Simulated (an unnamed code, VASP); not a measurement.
One calculation of VH2, two programs

```
V H
1.0
     0.00000    2.06664    2.06664
     2.06664    0.00000    2.06664
     2.06664    2.06664    0.00000
V H
1 2
Direct
  0.00000 0.00000 0.00000
  0.25000 0.25000 0.25000
  0.75000 0.75000 0.75000
```

Alike in both runs: functional LDA; k mesh 18 × 18 × 18; occupations gaussian, width 0.1 eV; no spin polarisation.

The unnamed code relaxed the structure, and its values are those at the end. VASP's run is a single point on that final structure, the one shown.

```csv
,VASP,unnamed code
version,VASP 6.6.1,unnamed code
potentials or method,"VASP PAW LDA potentials, release 64 (V_sv, H)","scalar-relativistic, plane waves, PAW"
plane-wave cutoff (eV),500,420
valence electrons in the cell,15,15
```

VASP gave:

| Quantity | Value |
| --- | --- |
| gap on the k mesh at the Fermi level (eV) | none |
| pressure (GPa) | 0.2 |

**Question.** Estimate the unnamed code's values.

**Answer.** gap on the k mesh at the Fermi level (eV): none; pressure (GPa): 0.0.

LDA's correlation is that of Perdew and Zunger in VASP and of Perdew and Wang (1992) in the unnamed code. A gap of «none» marks a metal or a gap that the smearing closes.

Time and hardware:

- unnamed code: 8.3 s of wall time on 1 thread of an Arm Neoverse V1, started by `dft run input.yaml --threads 1 --pin off --max-ram 3072MiB --backend cpu --events-out ev --progress --plain --runs-dir out`.

Each run was timed once on a shared host, so it is rough. The unnamed code's time covers its whole relaxation, of 3 steps. The unnamed code was a development build. These times show the scale of the cost.
